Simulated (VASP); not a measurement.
Wanted: the native input for a VASP 6.6.1 run.

* Task: single point
* Functional: PBEsol
* Potentials or basis: VASP PAW PBE potentials, release 64 (H, Si, Cl, Hf_pv)
* Cutoff: 400 eV
* k mesh: 2 × 2 × 1
* Occupations: fermi-dirac, width 0.02 eV
* Spin: collinear spin
* Starting moments: [0.0, 0.0, 0.0, 0.0, 0.0, 0.0, 0.0, 0.0, 0.0, 0.0, 0.0, 0.0, 0.0, 0.0, 0.0, 0.0, 0.0, 0.0, 0.0, 0.0, 0.0, 0.0, 0.0, 0.0, 0.0, 0.0, 0.0, 1.0] μB
* Dipole correction: no
* Further INCAR settings: ALGO = Normal; EDIFF = 1e-06; NBANDS = 88; NELMDL = -8

The structure of HfSi16H4Cl7 lies in POSCAR:

```
HfSi16H4Cl7
1.0
    7.6791800000      0.0000000000      0.0000000000
    3.8395900000      6.6503650000      0.0000000000
    0.0000000000      0.0000000000     20.5787650000
H Si Cl Hf
4 16 7 1
Direct
    0.1666668792      0.1666675438      0.0485937810
    0.6666681814      0.1666675438      0.0485937810
    0.1666662146      0.6666701752      0.0485937810
    0.6666675168      0.6666701752      0.0485937810
    0.1666668792      0.1666675438      0.1214844525
    0.6666681814      0.1666675438      0.1214844525
    0.1666662146      0.6666701752      0.1214844525
    0.6666675168      0.6666701752      0.1214844525
   -0.1828124437      0.3545820417      0.1491245952
    0.3483083835      0.3128399719      0.1527253944
   -0.1588674237      0.8307062845      0.1487844387
    0.3359522653      0.8449761780      0.1559665996
   -0.1753960032      0.3565217849      0.2657156540
    0.3012611446      0.3668520450      0.2679218116
   -0.1882447112      0.8947478823      0.2609194478
    0.3198104983      0.8645239773      0.2707159540
   -0.0013026978      0.0229461090      0.3068357115
    0.4856408394      0.0418473272      0.3037305689
   -0.0298881406      0.5554281607      0.2922624365
    0.4736123356      0.5318655442      0.3032835061
    0.4633024025      0.0602974423      0.4022496005
   -0.0363059999      0.5876669927      0.3905482180
    0.4504209717      0.5163927093      0.4044800550
   -0.2880457321      0.8912292784      0.5666520804
    0.1890621443      0.5307227498      0.5465342551
    0.1157039073      1.0520625560      0.5581676063
    0.0507425564      0.7812653892      0.7099114062
    0.0139749608      0.8350068004      0.6027572597
```

The input as run:

INCAR

```
PREC = Accurate
ENCUT = 400
EDIFF = 1E-6
ISMEAR = -1
SIGMA = 0.02
LREAL = False
LASPH = True
NELM = 200
ALGO = Normal
ISIF = 2
LWAVE = False
LCHARG = True
ISPIN = 2
MAGMOM = 0 0 0 0 0 0 0 0 0 0 0 0 0 0 0 0 0 0 0 0 0 0 0 0 0 0 0 1
LORBIT = 11
LMAXMIX = 4
GGA = PS
LELF = True
LVHAR = True
NBANDS = 88
GGA_COMPAT = False
NELMDL = -8
```

KPOINTS

```
Automatic mesh
0
Gamma
  2 2 1
```

Potentials or basis: VASP PAW PBE potentials, release 64 (H, Si, Cl, Hf_pv).

Run with:

```console
$ cat potpaw_PBE.64/H/POTCAR potpaw_PBE.64/Si/POTCAR potpaw_PBE.64/Cl/POTCAR potpaw_PBE.64/Hf_pv/POTCAR > POTCAR
$ mpirun -np 1 vasp_std > vasp.out
```

It gave:

The largest force is 3.220 eV/Å. The band gap on the k mesh is 0.39 eV. The net moment is 1.00 μB per cell and the site moments are H +0.00, +0.01 (each value once); Si -0.00, +0.02, +0.00, +0.01, +0.24 (each value once); Cl +0.00, -0.00 (each value once); Hf +0.00 μB. The valence electrons inside the program's atomic spheres are H 0.56, 0.57 (each value once); Si 1.74, 1.75, 1.71, 1.78, 1.73, 1.67, 1.72, 1.66, 1.68, 1.62 (each value once); Cl 5.11, 5.12, 5.09, 5.14 (each value once); Hf 8.48.

Caveat: the k points lie up to 0.47 Å⁻¹ apart; the atoms stand as in a frame of molecular dynamics; the PAW data sets were made with another functional, which shifts forces and pressure a little; spin-orbit coupling is left out, which moves the levels of the heavy elements.

Run time: 47 min on 1 thread of Intel Xeon 8259CL, with other jobs on the host, peak memory 1.2 GiB.
